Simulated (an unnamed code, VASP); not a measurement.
Two plane-wave programs on Ti

Contents of POSCAR:

```
Ti
1.0
    2.8893233582      0.0000000000      0.0000000000
   -1.4446616791      2.5022274279      0.0000000000
    0.0000000000      0.0000000000     33.1759595016
Ti
5
Direct
    0.6666666667      0.3333333333      0.2109961582
    0.3333333333      0.6666666667      0.2765850685
    0.6666666667      0.3333333333      0.3486265880
    0.3333333333      0.6666666667      0.4210622601
    0.6666666667      0.3333333333      0.4865147797
```

INCAR.step1

```
ALGO = Normal
DIPOL = 0.5 0.5 0.349
EDIFF = 1E-5
ENCUT = 440
GGA = PE
GGA_COMPAT = False
IDIPOL = 3
ISMEAR = 1
LASPH = True
LCHARG = False
LDIPOL = True
LREAL = False
LWAVE = True
NBANDS = 38
NELM = 120
NELMDL = -8
PREC = Accurate
SIGMA = 0.1
```

File INCAR.step2:

```
ALGO = Normal
BPARAM = 11.95
CPARAM = 0.0093
DIPOL = 0.5 0.5 0.349
EDIFF = 1E-6
ENCUT = 440
GGA_COMPAT = False
IDIPOL = 3
ISIF = 2
ISMEAR = 1
ISTART = 1
IVDW_NL = 2
LASPH = True
LCHARG = False
LDIPOL = True
LMIXTAU = True
LREAL = False
LUSE_VDW = True
LWAVE = False
METAGGA = R2SCAN
NBANDS = 38
NELM = 120
PREC = Accurate
SIGMA = 0.1
```

File KPOINTS:

```
k-points
0
Gamma
  15 15 1
```

Input for the unnamed code:

```yaml
crystal:
  lattice:
    - [2.8893233582, 0.0, 0.0]
    - [-1.4446616791, 2.5022274279, 0.0]
    - [0.0, 0.0, 33.1759595016]
  atoms:
    - { symbol: Ti, position: [0.6666666667, 0.3333333333, 0.2109961582] }
    - { symbol: Ti, position: [0.3333333333, 0.6666666667, 0.2765850685] }
    - { symbol: Ti, position: [0.6666666667, 0.3333333333, 0.348626588] }
    - { symbol: Ti, position: [0.3333333333, 0.6666666667, 0.4210622601] }
    - { symbol: Ti, position: [0.6666666667, 0.3333333333, 0.4865147797] }
basis:
  ecutwfc: 500
kpoints:
  mp_grid: { grid: [15, 15, 1] }
hamiltonian:
  xc: r2scan
  dispersion: rvv10
  pseudopotentials: { kind: paw, paw: { folder: soft_1 } }
scf:
  occupations: { method: methfessel_paxton, width: 0.1 }
  n_extra_bands: 8
  max_iter: 160
output:
  forces: true
  eigenvalues: true
  write_density: true
  write_potential: true
  elf: true
  volumetric_format: npy
efield:
  axis: 3
  dipole_correction: true
```

Alike in both runs: task single point; functional r2SCAN; dispersion rVV10; k mesh 15 × 15 × 1; occupations methfessel-paxton of order 1, width 0.1 eV; no spin polarisation.

|  | VASP | unnamed code |
| --- | --- | --- |
| version | VASP 6.6.1 | unnamed code |
| potentials or method | VASP PAW PBE potentials, release 64 (Ti_sv) | scalar-relativistic, plane waves, PAW |
| plane-wave cutoff (eV) | 440 | 500 |
| valence electrons in the cell | 60 | 60 |

VASP gave:

* gap on the k mesh at the Fermi level (eV): none
* rms of the force components (eV/Å): 0.026

Problem. What did the unnamed code give for the same quantities?

Solution. gap on the k mesh at the Fermi level (eV): none; rms of the force components (eV/Å): 0.014.

VASP's potentials were made for PBE, not for r2SCAN. Atom by atom the forces differ by 0.016 eV/Å (rms over components). A gap of «none» marks a metal or a gap that the smearing closes. The unnamed code's warnings: xc potential rough in thin density.

How long it took:

- unnamed code: 15 s of wall time on 4 threads of an Intel Xeon 6975P-C (Granite Rapids), started by `dft run input.yaml --threads 4 --pin off --max-ram 10240MiB --backend cpu --events-out ev --progress --plain --runs-dir out`.

Each time is that of a single run on a host shared with other jobs, which can slow it. A time includes anything else that the run computed. The unnamed code was a development build. These times show the scale of the cost.
